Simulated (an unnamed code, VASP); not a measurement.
LaRhS3 in VASP and in the unnamed code

Contents of INCAR:

```
PREC = Accurate ; ENCUT = 600
EDIFF = 1E-7 ; ISMEAR = 0
SIGMA = 0.1 ; LREAL = F
LASPH = T ; NELM = 150
ALGO = Normal ; ISIF = 3
LWAVE = F ; LCHARG = F
ISPIN = 2 ; MAGMOM = 0 1 0 0 0
LORBIT = 11 ; LMAXMIX = 6
GGA = PE ; IBRION = 2
NSW = 90 ; EDIFFG = -0.04
```

File KPOINTS:

```
regular mesh
0
Gamma
  4 4 4
```

Contents of POSCAR:

```
LaRhS3
1.0
    4.7918152700      0.0000000000      0.0000000000
    0.0000000000      4.7918152700      0.0000000000
    0.0000000000      0.0000000000      4.7918152700
La Rh S
1 1 3
Direct
    0.5000000000      0.5000000000      0.5000000000
    0.0000000000      0.0000000000      0.0000000000
    0.0000000000      0.5000000000      0.5000000000
    0.5000000000      0.5000000000      0.0000000000
    0.5000000000      0.0000000000      0.5000000000
```

Input for the unnamed code:

```yaml
crystal:
  lattice:
    - [4.79181527, 0.0, 0.0]
    - [0.0, 4.79181527, 0.0]
    - [0.0, 0.0, 4.79181527]
  atoms:
    - { symbol: La, position: [0.5, 0.5, 0.5] }
    - { symbol: Rh, position: [0.0, 0.0, 0.0], spin: 1.0 }
    - { symbol: S, position: [0.0, 0.5, 0.5] }
    - { symbol: S, position: [0.5, 0.5, 0.0] }
    - { symbol: S, position: [0.5, 0.0, 0.5] }
basis:
  ecutwfc: 420
kpoints:
  mp_grid: { grid: [4, 4, 4] }
hamiltonian:
  xc: pbe
scf:
  occupations: { method: gaussian, width: 0.1 }
  lower_state_search: "off"
output:
  forces: true
  stress: true
  eigenvalues: true
  populations: true
magnetization:
  spin_polarized: true
relax:
  adjacent_minimum: "off"
  f_tol: 0.04
  max_steps: 70
  cell: { stress_tol: 0.4 }
```

Change from the starting cell: species swapped into the CuNi3N type (Pm-3m, No. 221).

Alike in both runs: task relaxation of cell and atoms; functional PBE; k mesh 4 × 4 × 4; occupations gaussian, width 0.1 eV; collinear spin.

|  | VASP | unnamed code |
| --- | --- | --- |
| version | VASP 6.6.1 | unnamed code |
| potentials or method | VASP PAW PBE potentials, release 64 (La, Rh_pv, S), cutoff 600 eV | scalar-relativistic, plane waves, PAW |
| valence electrons in the cell | 44 | 46 |

VASP gave:

```
gap on the k mesh at the Fermi level, each at its own relaxed structure (eV) : none
net moment per atom (μB)                                                     : 0.79
size of the moment on the site where the two differ most (μB)                : 0.43
relaxed volume (Å³/atom)                                                     : 32.78
relaxed cell length with the largest relative difference (Å)                 : 5.473
```

Task: Estimate the unnamed code's values.

Result: gap on the k mesh at the Fermi level, each at its own relaxed structure (eV): none; net moment per atom (μB): 0.79; size of the moment on the site where the two differ most (μB): 0.53; relaxed volume (Å³/atom): 32.56; relaxed cell length with the largest relative difference (Å): 5.460.

Site moments also hang on the region over which each program counts them. A gap of «none» marks a metal or a gap that the smearing closes. VASP's potentials hold 44 valence electrons a cell and the unnamed code's 46, so a difference there can come from the potentials and not from the codes.

Neither program's run includes spin-orbit coupling. Noted on VASP's run: the volume moved by over 15 %.

Cost of the runs:

|  | VASP | unnamed code |
| --- | --- | --- |
| wall time | not given | 54 s |
| run on | 1 core | 1 thread |
| processor | Intel Xeon Platinum 8559C (Emerald Rapids) | Intel Xeon Platinum 8259CL (Skylake/Cascade Lake) |
| launch command | `mpirun -np 1 vasp_std > vasp.out` | `dft run input.yaml --threads 1 --pin off --max-ram 2048MiB --backend cpu --events-out ev --progress --plain --runs-dir out` |

Each run was timed once on a shared host, so it is rough. The unnamed code's time covers its whole relaxation, of 7 steps. The unnamed code was a development build.
